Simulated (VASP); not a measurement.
Input of a VASP 6.6.1 run:

INCAR

```
PREC = Accurate
ENCUT = 500
EDIFF = 1E-6
ISMEAR = -1
SIGMA = 0.02
LREAL = False
LASPH = True
NELM = 120
ALGO = Normal
ISIF = 2
LWAVE = False
LCHARG = False
GGA = CA
NBANDS = 16
GGA_COMPAT = False
```

KPOINTS

```
Automatic mesh
0
Gamma
  15 15 11
```

Contents of POSCAR:

```
ZrB2
1.0
    3.1700000000      0.0000000000      0.0000000000
   -1.5850000000      2.7453005300      0.0000000000
    0.0000000000      0.0000000000      3.5330000000
Zr B
1 2
Direct
    0.0000000000      0.0000000000      0.0283045570
    0.6666666667      0.3333333333      0.5000000000
    0.3333333333      0.6666666667      0.5000000000
```

Potentials or basis: VASP PAW LDA potentials, release 64 (Zr_sv, B).

Command:

```sh
$ cat potpaw_LDA.64/Zr_sv/POTCAR potpaw_LDA.64/B/POTCAR > POTCAR
$ mpirun -np 1 vasp_std > vasp.out
```

**Question.** Predict the pressure.

**Answer.** -7.2 GPa.

**Question.** Estimate the band gap on the k mesh.

**Answer.** Zero (bands 9 and 10 overlap by 0.88 eV).

**Question.** Estimate the largest force.

**Answer.** 1.358 eV/Å.

Forces on the atoms (eV/Å):
```
Zr   0.000  0.000 -1.358
B    0.000  0.000  0.679
B    0.000  0.000  0.679
```

Caveat: the cell stands under tension; forces of over 1 eV/Å act on the atoms, so gaps and moduli don't describe the material at rest.

Cost: the LDA single point behind this (3 atoms in its input) took 36 s on one MPI rank of Intel Xeon 8481C. The host was shared, so the time is rough.
